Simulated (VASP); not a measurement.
# Mg3Cd2Se5 (I4/mmm) in VASP: a series of runs, part 2 of 3

VASP 6.6.1. The steps go on from the part before.

### Step 3. Single point, PBE

The input, INCAR:

```
PREC = Accurate
ENCUT = 520
EDIFF = 1E-6
ISMEAR = 0
SIGMA = 0.1
LREAL = F
LASPH = T
NELM = 80
ALGO = Normal
ISIF = 2
LWAVE = F
LCHARG = F
GGA = PE
NBANDS = 41
```

The input, KPOINTS:

```
regular mesh
0
Gamma
  6 6 6
```

The input, POSCAR:

```
Mg3Cd2Se5
1.0
   -1.9832229612      1.9832229612     14.0409839089
    1.9832229612     -1.9832229612     14.0409839089
    1.9832229612      1.9832229612    -14.0409839089
Mg Cd Se
3 2 5
Direct
    0.5974938189      0.5974938189      0.0000000000
    0.4025061811      0.4025061811      0.0000000000
    0.0000000000      0.0000000000      0.0000000000
    0.1990415440      0.1990415440      0.0000000000
    0.8009584560      0.8009584560      0.0000000000
    0.6973854503      0.6973854503      0.0000000000
    0.3026145497      0.3026145497      0.0000000000
    0.9030664167      0.9030664167      0.0000000000
    0.5000000000      0.5000000000      0.0000000000
    0.0969335833      0.0969335833      0.0000000000
```

Potentials or basis: VASP PAW PBE potentials, release 64 (Mg, Cd, Se).

Launch:

```bash
cat potpaw_PBE.64/Mg/POTCAR potpaw_PBE.64/Cd/POTCAR potpaw_PBE.64/Se/POTCAR > POTCAR
mpirun -np 1 vasp_std > vasp.out
```

OUTCAR:

```text
PREC = Accurate
   ENCUT = 520
   EDIFF = 1E-6
   ISMEAR = 0
   LREAL = F
   LASPH = T
   NELM = 80
   ISIF = 2
   GGA = PE

 ion  position               nearest neighbor table
   1  0.597  0.597  0.000-   9 2.74  10 2.80  10 2.80  10 2.80  10 2.80   6 2.81
   2  0.403  0.403  0.000-   9 2.74   8 2.80   8 2.80   8 2.80   8 2.80   7 2.81
   3  0.000  0.000  0.000-   8 2.72  10 2.72   9 2.80   9 2.80   9 2.80   9 2.80
   4  0.199  0.199  0.000-   6 2.81   6 2.81   6 2.81   6 2.81  10 2.87   7 2.91
   5  0.801  0.801  0.000-   7 2.81   7 2.81   7 2.81   7 2.81   8 2.87   6 2.91
   6  0.697  0.697  0.000-   4 2.81   4 2.81   4 2.81   4 2.81   1 2.81   5 2.91
   7  0.303  0.303  0.000-   5 2.81   5 2.81   5 2.81   5 2.81   2 2.81   4 2.91
   8  0.903  0.903  0.000-   3 2.72   2 2.80   2 2.80   2 2.80   2 2.80   5 2.87
   9  0.500  0.500  0.000-   1 2.74   2 2.74   3 2.80   3 2.80   3 2.80   3 2.80
  10  0.097  0.097  0.000-   3 2.72   1 2.80   1 2.80   1 2.80   1 2.80   4 2.87

  LATTYP: Found a body centered tetragonal cell.
 ALAT       =     3.9664459224
 C/A-ratio  =     7.0798816793

  Lattice vectors:

 A1 = (  -1.9832229612,   1.9832229612,  14.0409839089)
 A2 = (   1.9832229612,  -1.9832229612,  14.0409839089)
 A3 = (   1.9832229612,   1.9832229612, -14.0409839089)

Analysis of symmetry for initial positions (statically):
=====================================================================
 Subroutine PRICEL returns:
 Original cell was already a primitive cell.

 Routine SETGRP: Setting up the symmetry group for a
 body centered tetragonal supercell.

 Subroutine GETGRP returns: Found 16 space group operations
 (whereof 16 operations were pure point group operations)
 out of a pool of 16 trial point group operations.

The static configuration has the point symmetry D_4h.

Analysis of symmetry for dynamics (positions and initial velocities):
=====================================================================
 Subroutine PRICEL returns:
 Original cell was already a primitive cell.

 Routine SETGRP: Setting up the symmetry group for a
 body centered tetragonal supercell.

 Subroutine GETGRP returns: Found 16 space group operations
 (whereof 16 operations were pure point group operations)
 out of a pool of 16 trial point group operations.

The dynamic configuration has the point symmetry D_4h.

 Subroutine INISYM returns: Found 16 space group operations
 (whereof 16 operations are pure point group operations),
 and found     1 'primitive' translations

----------------------------------------------------------------------------------------

                                     Primitive cell

  volume of cell :     220.9025

  direct lattice vectors                    reciprocal lattice vectors
    -1.983222961  1.983222961 14.040983909     0.000000000  0.252114870  0.035610040
     1.983222961 -1.983222961 14.040983909     0.252114870  0.000000000  0.035610040
     1.983222961  1.983222961-14.040983909     0.252114870  0.252114870  0.000000000

  length of vectors
    14.318364982 14.318364982 14.318364982     0.254617326  0.254617326  0.356544269

  position of ions in fractional coordinates (direct lattice)
     0.597493819  0.597493819  0.000000000
     0.402506181  0.402506181  0.000000000
     0.000000000  0.000000000  0.000000000
     0.199041544  0.199041544  0.000000000
     0.800958456  0.800958456  0.000000000
     0.697385450  0.697385450  0.000000000
     0.302614550  0.302614550  0.000000000
     0.903066417  0.903066417  0.000000000
[... 73 lines left out ...]
   dimension x,y,z NGXF=   216 NGYF=  216 NGZF=  216
   ions per type =               3   2   5
   NGX,Y,Z   is equivalent  to a cutoff of  12.54, 12.54, 12.54 a.u.
   NGXF,Y,Z  is equivalent  to a cutoff of  25.08, 25.08, 25.08 a.u.
 SYSTEM =  unknown system
   PREC   = accura    normal or accurate (medium, high low for compatibility)
   ISTART =      0    job   : 0-new  1-cont  2-samecut
   ICHARG =      2    charge: 1-file 2-atom 10-const
   ISPIN  =      1    spin polarized calculation?
   LNONCOLLINEAR =      F non collinear calculations
   LSORBIT =      F    spin-orbit coupling
   LASPH  =      T    aspherical Exc in radial PAW
   ENCUT  =  520.0 eV  38.22 Ry    6.18 a.u.  26.62 26.62 26.62*2*pi/ulx,y,z
   NELM   =     80;   NELMIN=  2; NELMDL= -5     # of ELM steps
   EDIFF  = 0.1E-05   stopping-criterion for ELM
   LREAL  =      F    real-space projection
   EDIFFG = 0.1E-04   stopping-criterion for IOM
   NSW    =      0    number of steps for IOM
   IBRION =     -1    ionic relax: 0-MD 1-quasi-New 2-CG
   NFREE  =      0    steps in history (QN), initial steepest desc. (CG)
   ISIF   =      2    stress and relaxation
   ISYM   =      2    0-nonsym 1-usesym 2-fastsym
   POTIM  = 0.5000    time-step for ionic-motion
   TEBEG  =    0.0;   TEEND  =   0.0 temperature during run
   PSTRESS=    0.0 pullay stress
   NELECT =      60.0000    total number of electrons
   NUPDOWN=      -1.0000    fix difference up-down
   EMIN   =  10.00;   EMAX   =-10.00  energy-range for DOS
   EFERMI =   0.00;   METHOD = LEGACY
   ISMEAR =     0;   SIGMA  =   0.10  broadening in eV -4-tet -1-fermi 0-gaus
   EFERMI_NEDOS =   21; number of points for ismear=-14 and -15
   IALGO  =     38    algorithm
   IMIX   =      4    mixing-type and parameters
     AMIX     =   0.40;   BMIX     =  1.00
     AMIX_MAG =   1.60;   BMIX_MAG =  1.00
  volume/ion in A,a.u.               =      22.09       149.07
  Fermi-wavevector in a.u.,A,eV,Ry     =   1.060210  2.003506 15.293551  1.124044
  Thomas-Fermi vector in A             =   2.195582
   LORBIT       =      0    0 simple, 1 ext, 2 COOP (PROOUT), +10 PAW based schemes
   GGA     = PE    functional components
   LHFCALC =     F    Hartree Fock is set to
   AEXX    =    0.0000 exact exchange contribution
   IVDW    =     0    specifies the selected vdW correction
   LEPSILON=     F    determine dielectric tensor
   LRPA    =     F    only Hartree local field effects (RPA)
 non-spin polarized calculation
 Gauss-broadening in eV      SIGMA  =   0.10
  energy-cutoff  :      520.00
  volume of cell :      220.90
 maximum number of plane-waves:      6024
 NGX is ok and might be reduce to   108

 number of electron      60.0000003 magnetization

 Free energy of the ion-electron system (eV)
  ---------------------------------------------------
  ext. energy  EPLUGINS =         0.00000000
  ---------------------------------------------------
  free energy    TOTEN  =       -32.72456907 eV

  energy without entropy =      -32.72437433  energy(sigma->0) =      -32.72447170

 E-fermi :   2.9842     XC(G=0):  -9.6246

 val. band max:        2.7831647888   @ k =   0.5000   0.0000  -0.0000
 cond. band min:       3.1190297918   @ k =   0.5000   0.5000   0.5000
 fundamental gap:      0.3358650030
 Fermi energy:         2.9841662722

 k-point     1 :       0.0000    0.0000    0.0000
  band No.  band energies     occupation
      1     -10.1988      2.00000
      2      -9.8362      2.00000
      3      -9.7785      2.00000
      4      -9.3192      2.00000
      5      -8.9128      2.00000
      6      -5.3024      2.00000
[... 1045 lines left out ...]
     40       9.3607      0.00000
     41       9.6758      0.00000

 [... further k-points ...]

------------------------ aborting loop because EDIFF is reached ----------------------------------------

  FORCE on cell =-STRESS in cart. coord.  units (eV):
  Direction    XX          YY          ZZ          XY          YZ          ZX
  --------------------------------------------------------------------------------------
  -------------------------------------------------------------------------------------
  Total        0.1397573      0.1397573      0.0697611      0.0000000     -0.0000000      0.0000000
  in kB        1.0136419      1.0136419      0.5059685      0.0000000     -0.0000000      0.0000000
  external PRESSURE =       0.8444174 kB  Pullay stress =       0.0000000 kB

 VOLUME and BASIS-vectors are now :
 -----------------------------------------------------------------------------
  energy-cutoff  :      520.00
  volume of cell :      220.90
      direct lattice vectors                 reciprocal lattice vectors
    -1.983222961  1.983222961 14.040983909     0.000000000  0.252114870  0.035610040
     1.983222961 -1.983222961 14.040983909     0.252114870  0.000000000  0.035610040
     1.983222961  1.983222961-14.040983909     0.252114870  0.252114870  0.000000000

 POSITION                                       TOTAL-FORCE (eV/Angst)
 -----------------------------------------------------------------------------------
      0.00000      0.00000     16.77880        -0.000000     -0.000000     -0.016312
      0.00000      0.00000     11.30317         0.000000      0.000000      0.016312
      0.00000      0.00000      0.00000         0.000000      0.000000      0.000000
      0.00000      0.00000      5.58948        -0.000000     -0.000000     -0.009168
      0.00000      0.00000     22.49249         0.000000      0.000000      0.009168
      0.00000      0.00000     19.58396        -0.000000     -0.000000     -0.038418
      0.00000      0.00000      8.49801        -0.000000     -0.000000      0.038418
      0.00000      0.00000     25.35988         0.000000      0.000000     -0.004970
      0.00000      0.00000     14.04098         0.000000      0.000000      0.000000
      0.00000      0.00000      2.72209         0.000000      0.000000      0.004970
 -----------------------------------------------------------------------------------
    total drift:                               -0.000000     -0.000000     -0.000000

  FREE ENERGIE OF THE ION-ELECTRON SYSTEM (eV)
  ---------------------------------------------------
  free  energy   TOTEN  =       -32.7245690713 eV

  energy  without entropy=      -32.7243743297  energy(sigma->0) =      -32.72447170
```

It took 66 min on 1 thread of Intel Xeon Platinum 8488C (Sapphire Rapids), shared host; peak memory 2.1 GiB.

Results:

```yaml
Free_energy: -32.7246 eV
Pressure: 0.1 GPa
Largest_force: 0.038 eV/Å
Band_gap_on_the_k_mesh: 0.34 eV (least direct gap 0.71 eV)
```

Forces on the atoms (eV/Å):
```
Mg   0.000  0.000 -0.016
Mg   0.000  0.000  0.016
Mg   0.000  0.000  0.000
Cd   0.000  0.000 -0.009
Cd   0.000  0.000  0.009
Se   0.000  0.000 -0.038
Se   0.000  0.000  0.038
Se   0.000  0.000 -0.005
Se   0.000  0.000  0.000
Se   0.000  0.000  0.005
```

Levels at points of the mesh, in eV from the valence-band top:
| k point | band 28 | band 29 | band 30 | band 31 | band 32 | band 33 |
| --- | --- | --- | --- | --- | --- | --- |
| (0.00, 0.00, 0.00) | -0.39 | -0.31 | -0.31 | 0.48 | 0.99 | 1.80 |
| (0.50, 0.00, 0.00) | -0.45 | 0.00 | 0.00 | 3.29 | 3.71 | 3.99 |
| (0.50, 0.50, 0.00) | -2.05 | -1.96 | -1.92 | 0.45 | 0.93 | 2.10 |
| (0.50, 0.50, 0.50) | -0.73 | -0.37 | -0.37 | 0.34 | 1.75 | 2.45 |

Caveat: semilocal functionals underestimate gaps, and a narrow one can read as zero. A k mesh can miss the band edges.

(Continued in part 3 of 3.)
